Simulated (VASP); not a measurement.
# Ca (I4_1/amd) in VASP: single point with r2SCAN

Aim: the single point of Ca with r2SCAN.

Everything below comes from runs of VASP 6.6.1. Logs are shortened: lines on timing, memory, paths and dates and some standing lists are left out, and cuts for length are marked.

### 1 The cell of the first run

Symmetry: I4_1/amd, No. 141, tetragonal system. The conventional cell has a = 7.315 Å, b = 7.315 Å, c = 3.989 Å, α = 90.00°, β = 90.00°, γ = 90.00°. Within 5.0 Å of Ca (site symmetry -4m2) lie 10 Ca at 3.79 to 4.73 Å.

### 2 Single point, r2SCAN (Sr replaced by Ca, lengths x 0.942, strained)

POSCAR

```
Ca
1.0
   -3.6575324237      3.6575324237      1.9942543730
    3.6575324237     -3.6575324237      1.9942543730
    3.6575324237      3.6575324237     -1.9942543730
Ca
2
Direct
    0.7500000000      0.2500000000      0.5000000000
    0.0000000000      0.0000000000      0.0000000000
```

INCAR.step1

```
PREC = Accurate
ENCUT = 520
ISMEAR = 0
SIGMA = 0.1
LREAL = F
LASPH = T
NELM = 80
NBANDS = 17
GGA = PE
ALGO = Normal
EDIFF = 1E-4
LWAVE = T
LCHARG = F
```

INCAR.step2

```
PREC = Accurate
ENCUT = 520
EDIFF = 1E-7
ISMEAR = 0
SIGMA = 0.1
LREAL = F
LASPH = T
NELM = 80
ALGO = Normal
ISIF = 2
LWAVE = F
LCHARG = F
METAGGA = R2SCAN
LMIXTAU = T
NBANDS = 17
ISTART = 1
```

KPOINTS

```
regular mesh
0
Gamma
  12 12 12
```

Potentials or basis: VASP PAW PBE potentials, release 64 (Ca_sv).

Started as:

```sh
> cat potpaw_PBE.64/Ca_sv/POTCAR > POTCAR
> cp INCAR.step1 INCAR
> mpirun -np 1 vasp_std > vasp.out
> cp INCAR.step2 INCAR
> mpirun -np 1 vasp_std > vasp.out
```

OUTCAR:

```text
PREC = Accurate
   ENCUT = 520
   EDIFF = 1E-7
   ISMEAR = 0
   LREAL = F
   LASPH = T
   NELM = 80
   ISIF = 2
   METAGGA = R2SCAN
   ISTART = 1

 ion  position               nearest neighbor table
   1  0.750  0.250  0.500-
   2  0.000  0.000  0.000-

  LATTYP: Found a body centered tetragonal cell.
 ALAT       =     7.3150648474
 C/A-ratio  =     0.5452458494

  Lattice vectors:

 A1 = (  -3.6575324237,   3.6575324237,   1.9942543730)
 A2 = (   3.6575324237,  -3.6575324237,   1.9942543730)
 A3 = (   3.6575324237,   3.6575324237,  -1.9942543730)

Analysis of symmetry for initial positions (statically):
=====================================================================
 Subroutine PRICEL returns:
 Original cell was already a primitive cell.

 Routine SETGRP: Setting up the symmetry group for a
 body centered tetragonal supercell.

 Subroutine GETGRP returns: Found 16 space group operations
 (whereof  8 operations were pure point group operations)
 out of a pool of 16 trial point group operations.

The static configuration has the point symmetry D_2d.
 The point group associated with its full space group is D_4h.

Analysis of symmetry for dynamics (positions and initial velocities):
=====================================================================
 Subroutine PRICEL returns:
 Original cell was already a primitive cell.

 Routine SETGRP: Setting up the symmetry group for a
 body centered tetragonal supercell.

 Subroutine GETGRP returns: Found 16 space group operations
 (whereof  8 operations were pure point group operations)
 out of a pool of 16 trial point group operations.

The dynamic configuration has the point symmetry D_2d.
 The point group associated with its full space group is D_4h.

 Subroutine INISYM returns: Found 16 space group operations
 (whereof  8 operations are pure point group operations),
 and found     1 'primitive' translations

----------------------------------------------------------------------------------------

                                     Primitive cell

  volume of cell :     106.7129

  direct lattice vectors                    reciprocal lattice vectors
    -3.657532424  3.657532424  1.994254373     0.000000000  0.136704188  0.250720273
     3.657532424 -3.657532424  1.994254373     0.136704188  0.000000000  0.250720273
     3.657532424  3.657532424 -1.994254373     0.136704188  0.136704188  0.000000000

  length of vectors
     5.543657400  5.543657400  5.543657400     0.285567313  0.285567313  0.193328917

  position of ions in fractional coordinates (direct lattice)
     0.750000000  0.250000000  0.500000000
     0.000000000  0.000000000  0.000000000

  ion indices of the primitive-cell ions
   primitive index   ion index
                 1           1
                 2           2

----------------------------------------------------------------------------------------

 KPOINTS: regular mesh

Automatic generation of k-mesh.
 Grid dimensions read from file:
 generate k-points for:   12   12   12

 Generating k-lattice:

  Cartesian coordinates                     Fractional coordinates (reciprocal lattice)
     0.000000000  0.011392016  0.020893356     0.083333333  0.000000000  0.000000000
     0.011392016  0.000000000  0.020893356     0.000000000  0.083333333  0.000000000
     0.011392016  0.011392016  0.000000000     0.000000000  0.000000000  0.083333333

  Length of vectors
     0.023797276  0.023797276  0.016110743

  Shift w.r.t. Gamma in fractional coordinates (k-lattice)
     0.000000000  0.000000000  0.000000000

 Subroutine IBZKPT returns following result:
 ===========================================

 Found    163 irreducible k-points:

 Following reciprocal coordinates:
            Coordinates               Weight
  0.000000  0.000000  0.000000      1.000000
  0.083333 -0.000000  0.000000      8.000000
  0.166667 -0.000000  0.000000      8.000000
  0.250000  0.000000  0.000000      8.000000
  0.333333 -0.000000  0.000000      8.000000
  0.416667  0.000000  0.000000      8.000000
[... 16 lines left out ...]
  0.500000  0.166667  0.000000     16.000000
 -0.416667  0.166667  0.000000     16.000000
 [... further k-points ...]
   k-points           NKPTS =    163   k-points in BZ     NKDIM =    163   number of bands    NBANDS=     17
   number of dos      NEDOS =    301   number of ions     NIONS =      2
   total plane-waves  NPLWV =  74088
   dimension x,y,z NGX =    42 NGY =   42 NGZ =   42
   dimension x,y,z NGXF=    84 NGYF=   84 NGZF=   84
   ions per type =               2
   NGX,Y,Z   is equivalent  to a cutoff of  12.60, 12.60, 12.60 a.u.
   NGXF,Y,Z  is equivalent  to a cutoff of  25.19, 25.19, 25.19 a.u.
 SYSTEM =  unknown system
   PREC   = accura    normal or accurate (medium, high low for compatibility)
   ISTART =      1    job   : 0-new  1-cont  2-samecut
   ICHARG =      0    charge: 1-file 2-atom 10-const
   ISPIN  =      1    spin polarized calculation?
   LNONCOLLINEAR =      F non collinear calculations
   LSORBIT =      F    spin-orbit coupling
   LASPH  =      T    aspherical Exc in radial PAW
   ENCUT  =  520.0 eV  38.22 Ry    6.18 a.u.  10.31 10.31 10.31*2*pi/ulx,y,z
   NELM   =     80;   NELMIN=  2; NELMDL=  0     # of ELM steps
   EDIFF  = 0.1E-06   stopping-criterion for ELM
   LREAL  =      F    real-space projection
   EDIFFG = 0.1E-05   stopping-criterion for IOM
   NSW    =      0    number of steps for IOM
   IBRION =     -1    ionic relax: 0-MD 1-quasi-New 2-CG
   NFREE  =      0    steps in history (QN), initial steepest desc. (CG)
   ISIF   =      2    stress and relaxation
   ISYM   =      2    0-nonsym 1-usesym 2-fastsym
   POTIM  = 0.5000    time-step for ionic-motion
   TEBEG  =    0.0;   TEEND  =   0.0 temperature during run
   PSTRESS=    0.0 pullay stress
   NELECT =      20.0000    total number of electrons
   NUPDOWN=      -1.0000    fix difference up-down
   EMIN   =  10.00;   EMAX   =-10.00  energy-range for DOS
   EFERMI =   0.00;   METHOD = LEGACY
   ISMEAR =     0;   SIGMA  =   0.10  broadening in eV -4-tet -1-fermi 0-gaus
   EFERMI_NEDOS =   21; number of points for ismear=-14 and -15
   IALGO  =     38    algorithm
   IMIX   =      4    mixing-type and parameters
     AMIX     =   0.40;   BMIX     =  1.00
     AMIX_MAG =   1.60;   BMIX_MAG =  1.00
  volume/ion in A,a.u.               =      53.36       360.07
  Fermi-wavevector in a.u.,A,eV,Ry     =   0.936870  1.770427 11.942171  0.877725
  Thomas-Fermi vector in A             =   2.063923
   LORBIT       =      0    0 simple, 1 ext, 2 COOP (PROOUT), +10 PAW based schemes
   METAGGA = R2SCAN    functional components
   LHFCALC =     F    Hartree Fock is set to
   AEXX    =    0.0000 exact exchange contribution
   IVDW    =     0    specifies the selected vdW correction
   LEPSILON=     F    determine dielectric tensor
   LRPA    =     F    only Hartree local field effects (RPA)
 non-spin polarized calculation
 Gauss-broadening in eV      SIGMA  =   0.10
  energy-cutoff  :      520.00
  volume of cell :      106.71
 maximum number of plane-waves:      2907
 NGX is ok and might be reduce to    42

 number of electron      20.0000001 magnetization

 Free energy of the ion-electron system (eV)
  ---------------------------------------------------
  ext. energy  EPLUGINS =         0.00000000
  ---------------------------------------------------
  free energy    TOTEN  =       -13.40774523 eV

  energy without entropy =      -13.39326995  energy(sigma->0) =      -13.40050759

 E-fermi :   1.1472     XC(G=0):  -7.4783

 val. band max:        1.1423550973   @ k =  -0.0833   0.0833   0.0000
 cond. band min:       1.1472936696   @ k =   0.3333   0.1667   0.1667
 fundamental gap:      0.0049385724
 Fermi energy:         1.1471870008

 k-point     1 :       0.0000    0.0000    0.0000
  band No.  band energies     occupation
      1     -43.3306      2.00000
      2     -43.3166      2.00000
      3     -23.4490      2.00000
      4     -23.4489      2.00000
      5     -23.3659      2.00000
      6     -23.3659      2.00000
[... 9 lines left out ...]
     16       4.1959      0.00000
     17       4.1961      0.00000

 k-point     2 :       0.0833   -0.0000    0.0000
  band No.  band energies     occupation
      1     -43.3302      2.00000
      2     -43.3166      2.00000
      3     -23.4487      2.00000
      4     -23.4470      2.00000
      5     -23.3704      2.00000
      6     -23.3665      2.00000
[... 9 lines left out ...]
     16       3.9065      0.00000
     17       3.9100      0.00000

 k-point     3 :       0.1667   -0.0000    0.0000
  band No.  band energies     occupation
      1     -43.3290      2.00000
      2     -43.3165      2.00000
      3     -23.4478      2.00000
      4     -23.4418      2.00000
      5     -23.3816      2.00000
      6     -23.3771      2.00000
[... 9 lines left out ...]
     16       3.6438      0.00000
     17       3.6757      0.00000

 k-point     4 :       0.2500    0.0000    0.0000
  band No.  band energies     occupation
      1     -43.3273      2.00000
      2     -43.3165      2.00000
      3     -23.4467      2.00000
      4     -23.4350      2.00000
      5     -23.3969      2.00000
      6     -23.3903      2.00000
[... 9 lines left out ...]
     16       3.4774      0.00000
     17       3.6447      0.00000

 k-point     5 :       0.3333   -0.0000    0.0000
  band No.  band energies     occupation
      1     -43.3255      2.00000
      2     -43.3166      2.00000
      3     -23.4456      2.00000
      4     -23.4303      2.00000
      5     -23.4121      2.00000
      6     -23.4001      2.00000
[... 9 lines left out ...]
     16       3.3738      0.00000
     17       3.9371      0.00000

 k-point     6 :       0.4167    0.0000    0.0000
  band No.  band energies     occupation
      1     -43.3240      2.00000
      2     -43.3168      2.00000
      3     -23.4448      2.00000
      4     -23.4318      2.00000
      5     -23.4227      2.00000
      6     -23.4006      2.00000
[... 9 lines left out ...]
     16       3.4388      0.00000
     17       4.2650      0.00000

 k-point     7 :       0.5000    0.0000    0.0000
  band No.  band energies     occupation
      1     -43.3234      2.00000
      2     -43.3169      2.00000
      3     -23.4445      2.00000
      4     -23.4339      2.00000
      5     -23.4264      2.00000
      6     -23.3973      2.00000
[... 9 lines left out ...]
     16       3.5058      0.00000
     17       4.1534      0.00000

 k-point     8 :       0.0833    0.0833    0.0000
  band No.  band energies     occupation
      1     -43.3292      2.00000
      2     -43.3163      2.00000
      3     -23.4460      2.00000
      4     -23.4459      2.00000
      5     -23.3790      2.00000
      6     -23.3778      2.00000
[... 9 lines left out ...]
     16       3.6262      0.00000
     17       3.6624      0.00000
[... 203 lines left out ...]
      1     -43.3261      2.00000
      2     -43.3160      2.00000
      3     -23.4416      2.00000
      4     -23.4393      2.00000
      5     -23.4067      2.00000
      6     -23.4062      2.00000
[... 9 lines left out ...]
     16       3.4486      0.00000
     17       3.7091      0.00000

 k-point    20 :       0.2500    0.1667    0.0000
  band No.  band energies     occupation
      1     -43.3245      2.00000
      2     -43.3163      2.00000
      3     -23.4426      2.00000
      4     -23.4361      2.00000
      5     -23.4177      2.00000
      6     -23.4122      2.00000
[... 9 lines left out ...]
     16       3.4624      0.00000
     17       4.2676      0.00000

 k-point    21 :       0.3333    0.1667    0.0000
  band No.  band energies     occupation
      1     -43.3234      2.00000
      2     -43.3169      2.00000
      3     -23.4440      2.00000
      4     -23.4342      2.00000
      5     -23.4230      2.00000
      6     -23.4094      2.00000
[... 9 lines left out ...]
     16       3.4478      0.00000
     17       4.2741      0.00000

 k-point    22 :       0.4167    0.1667    0.0000
  band No.  band energies     occupation
      1     -43.3231      2.00000
      2     -43.3177      2.00000
      3     -23.4437      2.00000
      4     -23.4305      2.00000
      5     -23.4222      2.00000
      6     -23.4020      2.00000
[... 9 lines left out ...]
     16       3.5786      0.00000
     17       4.1319      0.00000

 k-point    23 :       0.5000    0.1667    0.0000
  band No.  band energies     occupation
      1     -43.3239      2.00000
      2     -43.3182      2.00000
      3     -23.4433      2.00000
      4     -23.4224      2.00000
      5     -23.4175      2.00000
      6     -23.3929      2.00000
[... 9 lines left out ...]
     16       3.5592      0.00000
     17       4.1237      0.00000

 k-point    24 :      -0.4167    0.1667    0.0000
  band No.  band energies     occupation
      1     -43.3255      2.00000
      2     -43.3183      2.00000
      3     -23.4438      2.00000
      4     -23.4201      2.00000
      5     -23.4080      2.00000
      6     -23.3864      2.00000
[... 9 lines left out ...]
     16       3.5263      0.00000
     17       4.0384      0.00000

 [... further k-points ...]
[... 5 lines left out ...]
  --------------------------------------------------------------------------------------
  -------------------------------------------------------------------------------------
  Total       -1.2722331     -1.2722331     -1.5601692      0.0000000      0.0000000      0.0000000
  in kB      -19.1011873    -19.1011873    -23.4242318      0.0000000      0.0000000      0.0000000
  external PRESSURE =     -20.5422022 kB  Pullay stress =       0.0000000 kB

 VOLUME and BASIS-vectors are now :
 -----------------------------------------------------------------------------
  energy-cutoff  :      520.00
  volume of cell :      106.71
      direct lattice vectors                 reciprocal lattice vectors
    -3.657532424  3.657532424  1.994254373     0.000000000  0.136704188  0.250720273
     3.657532424 -3.657532424  1.994254373     0.136704188  0.000000000  0.250720273
     3.657532424  3.657532424 -1.994254373     0.136704188  0.136704188  0.000000000

 POSITION                                       TOTAL-FORCE (eV/Angst)
 -----------------------------------------------------------------------------------
      0.00000      3.65753      0.99713        -0.000000      0.000000     -0.000000
      0.00000      0.00000      0.00000         0.000000     -0.000000      0.000000
 -----------------------------------------------------------------------------------
    total drift:                               -0.000000     -0.000000      0.000000

  FREE ENERGIE OF THE ION-ELECTRON SYSTEM (eV)
  ---------------------------------------------------
  free  energy   TOTEN  =       -13.4077452288 eV

  energy  without entropy=      -13.3932699455  energy(sigma->0) =      -13.40050759
```

Wall time 11 min (1 thread of Intel Xeon 6975P-C (Granite Rapids), shared host); peak memory 0.44 GiB.

What came out:

```
Free energy            : -13.4077 eV
Pressure               : -2.1 GPa
Band gap on the k mesh : zero (bands 10 and 11 overlap by 1.47 eV)
```

Stress tensor (GPa, compression positive):
```
-1.91  0.00  0.00
 0.00 -1.91  0.00
 0.00  0.00 -2.34
```

Caveat: the cell differs from its parent crystal (Sr replaced by Ca, lengths x 0.942, strained); the PAW data sets were made with another functional, which shifts forces and pressure a little.
